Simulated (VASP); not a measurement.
# Ga in VASP: a series of runs

Ga is run at these levels: LDA; tasks: electric field gradients.

Program: VASP 6.6.1. These are calculated values, not measurements. Logs are shortened: lines on timing, memory, paths and dates and some standing lists are left out, and cuts for length are marked.

## (1) The cell of the first run

Symmetry: Cmcm, No. 63, orthorhombic system. The conventional cell has a = 2.938 Å, b = 8.237 Å, c = 3.212 Å, α = 90.00°, β = 90.00°, γ = 90.00°. Within 3.6 Å of Ga (site symmetry m2m) lie 10 Ga at 2.72 to 3.21 Å.

## (2) Electric field gradients, LDA (19.43 Å³/atom)

File INCAR:

```
SYSTEM = Ga
PREC = Accurate
ENCUT = 520
EDIFF = 1E-8
ISMEAR = -1
SIGMA = 0.08
LREAL = .False.
LASPH = .True.
NELM = 60
ALGO = Normal
ISIF = 2
LWAVE = .False.
LCHARG = .False.
LEFG = .True.
NBANDS = 20
```

File KPOINTS:

```
regular mesh
0
Gamma
  12 12 10
  0 0 0
```

File POSCAR:

```
Ga
1.0
    1.4690811355     -4.1184929765      0.0000000000
    1.4690811355      4.1184929765      0.0000000000
    0.0000000000      0.0000000000      3.2117153101
Ga
2
Direct
    0.8670000000      0.1330000000      0.2500000000
    0.1330000000      0.8670000000      0.7500000000
```

Potentials or basis: VASP PAW LDA potentials, release 64 (Ga_d).

Command:

```
$ cat potpaw_LDA.64/Ga_d/POTCAR > POTCAR
$ mpirun -np 1 vasp_std > vasp.out
```

OUTCAR:

```text
SYSTEM = Ga
   PREC = Accurate
   ENCUT = 520
   EDIFF = 1E-8
   ISMEAR = -1
   LREAL = .False.
   LASPH = .True.
   NELM = 60
   ISIF = 2

 ion  position               nearest neighbor table
   1  0.867  0.133  0.250-   2 2.72   2 2.72   2 2.91   2 2.91   2 2.91   2 2.91
   2  0.133  0.867  0.750-   1 2.72   1 2.72   1 2.91   1 2.91   1 2.91   1 2.91

  LATTYP: Found a base centered orthorhombic cell.
 ALAT       =     2.9381622710
 B/A-ratio  =     2.8034482759
 C/A-ratio  =     1.0931034483

  Lattice vectors:

 A1 = (   1.4690811355,  -4.1184929765,   0.0000000000)
 A2 = (   1.4690811355,   4.1184929765,   0.0000000000)
 A3 = (   0.0000000000,   0.0000000000,   3.2117153101)

Analysis of symmetry for initial positions (statically):
=====================================================================
 Subroutine PRICEL returns:
 Original cell was already a primitive cell.

 Routine SETGRP: Setting up the symmetry group for a
 base centered orthorhombic supercell.

 Subroutine GETGRP returns: Found  8 space group operations
 (whereof  4 operations were pure point group operations)
 out of a pool of  8 trial point group operations.

The static configuration has the point symmetry C_2h.
 The point group associated with its full space group is D_2h.

Analysis of symmetry for dynamics (positions and initial velocities):
=====================================================================
 Subroutine PRICEL returns:
 Original cell was already a primitive cell.

 Routine SETGRP: Setting up the symmetry group for a
 base centered orthorhombic supercell.

 Subroutine GETGRP returns: Found  8 space group operations
 (whereof  4 operations were pure point group operations)
 out of a pool of  8 trial point group operations.

The dynamic configuration has the point symmetry C_2h.
 The point group associated with its full space group is D_2h.

 Subroutine INISYM returns: Found  8 space group operations
 (whereof  4 operations are pure point group operations),
 and found     1 'primitive' translations

----------------------------------------------------------------------------------------

                                     Primitive cell

  volume of cell :      38.8643

  direct lattice vectors                    reciprocal lattice vectors
     1.469081135 -4.118492976  0.000000000     0.340348799 -0.121403631  0.000000000
     1.469081135  4.118492976  0.000000000     0.340348799  0.121403631  0.000000000
     0.000000000  0.000000000  3.211715310     0.000000000  0.000000000  0.311360100

  length of vectors
     4.372663237  4.372663237  3.211715310     0.361353216  0.361353216  0.311360100

  position of ions in fractional coordinates (direct lattice)
     0.867000000  0.133000000  0.250000000
     0.133000000  0.867000000  0.750000000

  ion indices of the primitive-cell ions
   primitive index   ion index
                 1           1
                 2           2

----------------------------------------------------------------------------------------

 KPOINTS: regular mesh

Automatic generation of k-mesh.
 Grid dimensions read from file:
 generate k-points for:   12   12   10

 Generating k-lattice:

  Cartesian coordinates                     Fractional coordinates (reciprocal lattice)
     0.028362400 -0.010116969  0.000000000     0.083333333 -0.000000000  0.000000000
     0.028362400  0.010116969  0.000000000    -0.000000000  0.083333333  0.000000000
     0.000000000  0.000000000  0.031136010     0.000000000  0.000000000  0.100000000

  Length of vectors
     0.030112768  0.030112768  0.031136010

  Shift w.r.t. Gamma in fractional coordinates (k-lattice)
     0.000000000  0.000000000  0.000000000

 Subroutine IBZKPT returns following result:
 ===========================================

 Found    258 irreducible k-points:

 Following reciprocal coordinates:
            Coordinates               Weight
  0.000000  0.000000  0.000000      1.000000
  0.083333  0.000000  0.000000      4.000000
  0.166667  0.000000  0.000000      4.000000
  0.250000  0.000000  0.000000      4.000000
  0.333333  0.000000  0.000000      4.000000
  0.416667  0.000000  0.000000      4.000000
[... 16 lines left out ...]
  0.500000  0.166667  0.000000      4.000000
 -0.416667  0.166667  0.000000      4.000000
 [... further k-points ...]
   k-points           NKPTS =    258   k-points in BZ     NKDIM =    258   number of bands    NBANDS=     20
   number of dos      NEDOS =    301   number of ions     NIONS =      2
   total plane-waves  NPLWV =  31104
   dimension x,y,z NGX =    36 NGY =   36 NGZ =   24
   dimension x,y,z NGXF=    72 NGYF=   72 NGZF=   48
   ions per type =               2
   NGX,Y,Z   is equivalent  to a cutoff of  13.69, 13.69, 12.42 a.u.
   NGXF,Y,Z  is equivalent  to a cutoff of  27.37, 27.37, 24.85 a.u.
 SYSTEM =  Ga
   PREC   = accura    normal or accurate (medium, high low for compatibility)
   ISTART =      0    job   : 0-new  1-cont  2-samecut
   ICHARG =      2    charge: 1-file 2-atom 10-const
   ISPIN  =      1    spin polarized calculation?
   LNONCOLLINEAR =      F non collinear calculations
   LSORBIT =      F    spin-orbit coupling
   LASPH  =      T    aspherical Exc in radial PAW
   ENCUT  =  520.0 eV  38.22 Ry    6.18 a.u.   8.13  8.13  5.97*2*pi/ulx,y,z
   NELM   =     60;   NELMIN=  2; NELMDL= -5     # of ELM steps
   EDIFF  = 0.1E-07   stopping-criterion for ELM
   LREAL  =      F    real-space projection
   EDIFFG = 0.1E-06   stopping-criterion for IOM
   NSW    =      0    number of steps for IOM
   IBRION =     -1    ionic relax: 0-MD 1-quasi-New 2-CG
   NFREE  =      0    steps in history (QN), initial steepest desc. (CG)
   ISIF   =      2    stress and relaxation
   ISYM   =      2    0-nonsym 1-usesym 2-fastsym
   POTIM  = 0.5000    time-step for ionic-motion
   TEBEG  =    0.0;   TEEND  =   0.0 temperature during run
   PSTRESS=    0.0 pullay stress
   NELECT =      26.0000    total number of electrons
   NUPDOWN=      -1.0000    fix difference up-down
   EMIN   =  10.00;   EMAX   =-10.00  energy-range for DOS
   EFERMI =   0.00;   METHOD = LEGACY
   ISMEAR =    -1;   SIGMA  =   0.08  broadening in eV -4-tet -1-fermi 0-gaus
   EFERMI_NEDOS =   21; number of points for ismear=-14 and -15
   IALGO  =     38    algorithm
   IMIX   =      4    mixing-type and parameters
     AMIX     =   0.40;   BMIX     =  1.00
     AMIX_MAG =   1.60;   BMIX_MAG =  1.00
  volume/ion in A,a.u.               =      19.43       131.13
  Fermi-wavevector in a.u.,A,eV,Ry     =   1.431800  2.705709 27.892624  2.050050
  Thomas-Fermi vector in A             =   2.551497
   LORBIT       =      0    0 simple, 1 ext, 2 COOP (PROOUT), +10 PAW based schemes
   GGA     = CA    functional components
   LHFCALC =     F    Hartree Fock is set to
   AEXX    =    0.0000 exact exchange contribution
   IVDW    =     0    specifies the selected vdW correction
   LEPSILON=     F    determine dielectric tensor
   LRPA    =     F    only Hartree local field effects (RPA)
 non-spin polarized calculation
  energy-cutoff  :      520.00
  volume of cell :       38.86
 maximum number of plane-waves:      1072
 NGX is ok and might be reduce to    36

 number of electron      26.0000009 magnetization

 Free energy of the ion-electron system (eV)
  ---------------------------------------------------
  ext. energy  EPLUGINS =         0.00000000
  ---------------------------------------------------
  free energy    TOTEN  =        -7.06655817 eV

  energy without entropy =       -7.04859680  energy(sigma->0) =       -7.05757749

 E-fermi :   5.0213     XC(G=0): -11.1328

 val. band max:        4.9963282864   @ k =   0.5000   0.0833   0.4000
 cond. band min:       5.0387754145   @ k =   0.3333   0.0833   0.2000
 fundamental gap:      0.0424471281
 Fermi energy:         5.0213415552

 k-point     1 :       0.0000    0.0000    0.0000
  band No.  band energies     occupation
      1     -10.1823      2.00000
      2     -10.1656      2.00000
      3     -10.1018      2.00000
      4     -10.0837      2.00000
      5      -9.9150      2.00000
      6      -9.9022      2.00000
[... 12 lines left out ...]
     19      15.7908      0.00000
     20      16.6160      0.00000

 k-point     2 :       0.0833    0.0000    0.0000
  band No.  band energies     occupation
      1     -10.1758      2.00000
      2     -10.1616      2.00000
      3     -10.0975      2.00000
      4     -10.0609      2.00000
      5      -9.9221      2.00000
      6      -9.9099      2.00000
[... 12 lines left out ...]
     19      16.3482      0.00000
     20      17.9365      0.00000

 k-point     3 :       0.1667    0.0000    0.0000
  band No.  band energies     occupation
      1     -10.1585      2.00000
      2     -10.1507      2.00000
      3     -10.0776      2.00000
      4     -10.0139      2.00000
      5      -9.9384      2.00000
      6      -9.9316      2.00000
[... 12 lines left out ...]
     19      16.8543      0.00000
     20      20.1095      0.00000

 k-point     4 :       0.2500    0.0000    0.0000
  band No.  band energies     occupation
      1     -10.1362      2.00000
      2     -10.1357      2.00000
      3     -10.0515      2.00000
      4     -10.0042      2.00000
      5      -9.9625      2.00000
      6      -9.9135      2.00000
[... 12 lines left out ...]
     19      16.9527      0.00000
     20      19.8638      0.00000

 k-point     5 :       0.3333    0.0000    0.0000
  band No.  band energies     occupation
      1     -10.1225      2.00000
      2     -10.1156      2.00000
      3     -10.0399      2.00000
      4     -10.0240      2.00000
      5      -9.9950      2.00000
      6      -9.9006      2.00000
[... 12 lines left out ...]
     19      16.6066      0.00000
     20      18.1967      0.00000
[... 353 lines left out ...]
      6      -9.9277      2.00000
[... 12 lines left out ...]
     19      15.6648      0.00000
     20      16.9091      0.00000

 k-point    22 :       0.4167    0.1667    0.0000
  band No.  band energies     occupation
      1     -10.1114      2.00000
      2     -10.1057      2.00000
      3     -10.0592      2.00000
      4     -10.0063      2.00000
      5      -9.9869      2.00000
      6      -9.9279      2.00000
[... 12 lines left out ...]
     19      15.8637      0.00000
     20      16.7191      0.00000

 k-point    23 :       0.5000    0.1667    0.0000
  band No.  band energies     occupation
      1     -10.1055      2.00000
      2     -10.0932      2.00000
      3     -10.0570      2.00000
      4     -10.0094      2.00000
      5     -10.0023      2.00000
      6      -9.9326      2.00000
[... 12 lines left out ...]
     19      14.7881      0.00000
     20      16.2521      0.00000

 k-point    24 :      -0.4167    0.1667    0.0000
  band No.  band energies     occupation
      1     -10.1113      2.00000
      2     -10.0931      2.00000
      3     -10.0759      2.00000
      4     -10.0172      2.00000
      5      -9.9832      2.00000
      6      -9.9303      2.00000
[... 12 lines left out ...]
     19      15.3176      0.00000
     20      17.3864      0.00000

 [... further k-points ...]

------------------------ aborting loop because EDIFF is reached ----------------------------------------

  FORCE on cell =-STRESS in cart. coord.  units (eV):
  Direction    XX          YY          ZZ          XY          YZ          ZX
  --------------------------------------------------------------------------------------
  -------------------------------------------------------------------------------------
  Total       -1.7093812     -1.1097133     -1.0404320      0.0000000      0.0000000      0.0000000
  in kB      -70.4690419    -45.7477998    -42.8916888      0.0000000      0.0000000      0.0000000
  external PRESSURE =     -53.0361769 kB  Pullay stress =       0.0000000 kB

 VOLUME and BASIS-vectors are now :
 -----------------------------------------------------------------------------
  energy-cutoff  :      520.00
  volume of cell :       38.86
      direct lattice vectors                 reciprocal lattice vectors
     1.469081135 -4.118492976  0.000000000     0.340348799 -0.121403631  0.000000000
     1.469081135  4.118492976  0.000000000     0.340348799  0.121403631  0.000000000
     0.000000000  0.000000000  3.211715310     0.000000000  0.000000000  0.311360100

 POSITION                                       TOTAL-FORCE (eV/Angst)
 -----------------------------------------------------------------------------------
      1.46908     -3.02297      0.80293         0.000000      0.159696      0.000000
      1.46908      3.02297      2.40879         0.000000     -0.159696     -0.000000
 -----------------------------------------------------------------------------------
    total drift:                                0.000000     -0.000000     -0.000000

  FREE ENERGIE OF THE ION-ELECTRON SYSTEM (eV)
  ---------------------------------------------------
  free  energy   TOTEN  =        -7.0665581702 eV

  energy  without entropy=       -7.0485968026  energy(sigma->0) =       -7.05757749

 Electric field gradients (V/A^2)
---------------------------------------------------------------------
 ion       V_xx      V_yy      V_zz      V_xy      V_xz      V_yz
---------------------------------------------------------------------
   1      10.525   -26.528    16.004    -0.000     0.000    -0.000
   2      10.525   -26.528    16.004    -0.000    -0.000     0.000
---------------------------------------------------------------------

 Electric field gradients after diagonalization (V/A^2)
 (convention: |V_zz| > |V_xx| > |V_yy|)
----------------------------------------------------------------------
 ion       V_xx      V_yy      V_zz     asymmetry (V_yy - V_xx)/ V_zz
----------------------------------------------------------------------
   1      16.004    10.525   -26.528       0.207
   2      16.004    10.525   -26.528       0.207
----------------------------------------------------------------------

           NMR quadrupolar parameters

 Cq : quadrupolar parameter    Cq=e*Q*V_zz/h
 eta: asymmetry parameters     (V_yy - V_xx)/ V_zz
 Q  : nuclear electric quadrupole moment in mb (millibarn)
----------------------------------------------------------------------
 ion       Cq(MHz)       eta       Q (mb)
----------------------------------------------------------------------
   1      -0.064       0.207       1.000
   2      -0.064       0.207       1.000
----------------------------------------------------------------------
```

Run time: 1.8 min. Hardware: 1 thread of Intel Xeon Platinum 8488C (Sapphire Rapids), shared host; peak memory 0.27 GiB.

What came out:

```
Free energy                             : -7.0666 eV
Pressure                                : -5.3 GPa
Largest force                           : 0.160 eV/Å
Band gap on the k mesh                  : zero (bands 13 and 14 overlap by 8.98 eV)
Largest electric field gradient by atom : Ga -26.5 V/Å²
```

Forces on the atoms (eV/Å):
```
Ga   0.000  0.160  0.000
Ga   0.000 -0.160  0.000
```

Electric field gradients, principal values (V/Å²):
```tsv
atom	least	middle	greatest (by size)
1 Ga	10.525	16.004	-26.528
2 Ga	10.525	16.004	-26.528
```

Caveat: the cell stands under tension; without QUAD_EFG the Cq values of the log hold for a quadrupole moment of 1 mb, not for the nuclei.

## (3) Electric field gradients, LDA (19.43 Å³/atom)

File INCAR:

```
PREC = Accurate ; ENCUT = 520
EDIFF = 1E-8 ; ISMEAR = -1
SIGMA = 0.08 ; LREAL = F
LASPH = T ; NELM = 80
ALGO = Normal ; ISIF = 2
LWAVE = F ; LCHARG = F
GGA = CA ; LEFG = T
NBANDS = 20
```

File KPOINTS:

```
regular mesh
0
Gamma
  12 12 10
```

POSCAR is that of step 2.

Potentials or basis: VASP PAW LDA potentials, release 64 (Ga_d).

Command:

```
$ cat potpaw_LDA.64/Ga_d/POTCAR > POTCAR
$ mpirun -np 1 vasp_std > vasp.out
```

OUTCAR:

```text
PREC = Accurate
   ENCUT = 520
   EDIFF = 1E-8
   ISMEAR = -1
   LREAL = F
   LASPH = T
   NELM = 80
   ISIF = 2
   GGA = CA

 ion  position               nearest neighbor table
   1  0.867  0.133  0.250-   2 2.72   2 2.72   2 2.91   2 2.91   2 2.91   2 2.91
   2  0.133  0.867  0.750-   1 2.72   1 2.72   1 2.91   1 2.91   1 2.91   1 2.91

  LATTYP: Found a base centered orthorhombic cell.
 ALAT       =     2.9381622710
 B/A-ratio  =     2.8034482759
 C/A-ratio  =     1.0931034483

  Lattice vectors:

[... 768 lines left out ...]
  ---------------------------------------------------
  free  energy   TOTEN  =        -7.0665581702 eV

  energy  without entropy=       -7.0485968026  energy(sigma->0) =       -7.05757749

 Electric field gradients (V/A^2)
---------------------------------------------------------------------
 ion       V_xx      V_yy      V_zz      V_xy      V_xz      V_yz
---------------------------------------------------------------------
   1      10.525   -26.528    16.004    -0.000     0.000    -0.000
   2      10.525   -26.528    16.004    -0.000    -0.000     0.000
---------------------------------------------------------------------

 Electric field gradients after diagonalization (V/A^2)
 (convention: |V_zz| > |V_xx| > |V_yy|)
----------------------------------------------------------------------
 ion       V_xx      V_yy      V_zz     asymmetry (V_yy - V_xx)/ V_zz
----------------------------------------------------------------------
   1      16.004    10.525   -26.528       0.207
   2      16.004    10.525   -26.528       0.207
----------------------------------------------------------------------

           NMR quadrupolar parameters

 Cq : quadrupolar parameter    Cq=e*Q*V_zz/h
 eta: asymmetry parameters     (V_yy - V_xx)/ V_zz
 Q  : nuclear electric quadrupole moment in mb (millibarn)
----------------------------------------------------------------------
 ion       Cq(MHz)       eta       Q (mb)
----------------------------------------------------------------------
   1      -0.064       0.207       1.000
   2      -0.064       0.207       1.000
----------------------------------------------------------------------
```

It took 90 s on 1 thread of Intel Xeon Platinum 8488C (Sapphire Rapids), shared host; peak memory 0.27 GiB.

Results:

```yaml
Free_energy: -7.0666 eV
Pressure: -5.3 GPa
Largest_force: 0.160 eV/Å
Band_gap_on_the_k_mesh: zero (bands 13 and 14 overlap by 8.98 eV)
Largest_electric_field_gradient_by_atom: Ga -26.5 V/Å²
```

Forces on the atoms (eV/Å):
```
Ga   0.000  0.160  0.000
Ga   0.000 -0.160  0.000
```

Stress tensor (GPa, compression positive):
```
-7.05  0.00  0.00
 0.00 -4.57  0.00
 0.00  0.00 -4.29
```

Levels at points of the mesh, in eV from the Fermi level:
| k point | band 11 | band 12 | band 13 | band 14 | band 15 | band 16 |
| --- | --- | --- | --- | --- | --- | --- |
| (0.00, 0.00, 0.00) | -10.94 | -2.13 | -1.75 | 2.81 | 6.56 | 7.54 |
| (0.50, 0.00, 0.00) | -6.63 | -5.23 | -1.64 | -0.49 | 6.19 | 6.43 |
| (0.50, 0.50, 0.00) | -8.98 | -8.36 | 4.96 | 5.59 | 5.66 | 6.73 |
| (0.00, 0.00, 0.50) | -7.24 | -7.24 | 1.84 | 1.84 | 2.38 | 2.38 |
| (0.50, 0.00, 0.50) | -3.10 | -3.10 | -1.54 | -1.54 | 1.83 | 1.83 |
| (0.50, 0.50, 0.50) | -5.57 | -5.57 | -4.01 | -4.01 | 9.21 | 9.21 |

Electric field gradients, principal values (V/Å²):
| atom | least | middle | greatest (by size) |
| --- | --- | --- | --- |
| 1 Ga | 10.525 | 16.004 | -26.528 |
| 2 Ga | 10.525 | 16.004 | -26.528 |

Caveat: the cell stands under tension; without QUAD_EFG the Cq values of the log hold for a quadrupole moment of 1 mb, not for the nuclei.

(Continued in part 2 of 3.)

The gap in the log of VASP goes by the Fermi energy; the results here count the filled bands.